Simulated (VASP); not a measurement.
A run of VASP 6.6.1 is set up as follows.

File INCAR:

```
SYSTEM = GaP
ALGO = Normal ; DIPOL = 0.5 0.5 0.500
EDIFF = 1E-6 ; ENCUT = 400
GGA = PE ; GGA_COMPAT = .FALSE.
IDIPOL = 3 ; ISIF = 2
ISMEAR = 0 ; IVDW = 12
LASPH = .TRUE. ; LCHARG = .TRUE.
LDIPOL = .TRUE. ; LELF = .TRUE.
LREAL = .FALSE. ; LVACPOTAV = .TRUE.
LVHAR = .TRUE. ; LWAVE = .FALSE.
NBANDS = 16 ; NELM = 120
NELMDL = -8 ; PREC = Accurate
SIGMA = 0.02
```

File KPOINTS:

```
k-points
0
G
  9 9 1
  0 0 0
```

POSCAR

```
GaP
1.0
    3.8870000000      0.0000000000      0.0000000000
   -1.9435000000      3.3662407445      0.0000000000
    0.0000000000      0.0000000000     28.0000000000
Ga P
1 1
Direct
    0.3333333333      0.6666666667      0.5101964286
    0.6666666667      0.3333333333      0.4898035714
```

Potentials or basis: VASP PAW PBE potentials, release 64 (Ga_d, P).

Run with:

```bash
$ cat potpaw_PBE.64/Ga_d/POTCAR potpaw_PBE.64/P/POTCAR > POTCAR
$ mpirun -np 1 vasp_std > vasp.out
```

Problem. Predict the dispersion energy per atom.

Solution. -0.128 eV.

Problem. Estimate the band gap on the k mesh.

Solution. 2.01 eV.

Problem. Predict the largest force.

Solution. 0.393 eV/Å.

Forces on the atoms (eV/Å):
```
Ga   0.000  0.000 -0.393
P    0.000  0.000  0.393
```

Timing: the PBE+D3(BJ) single point behind this (2 atoms in its input) took 89 s (wall time) on one MPI rank of Intel Xeon (Emerald Rapids). The host was shared, so the time is rough.
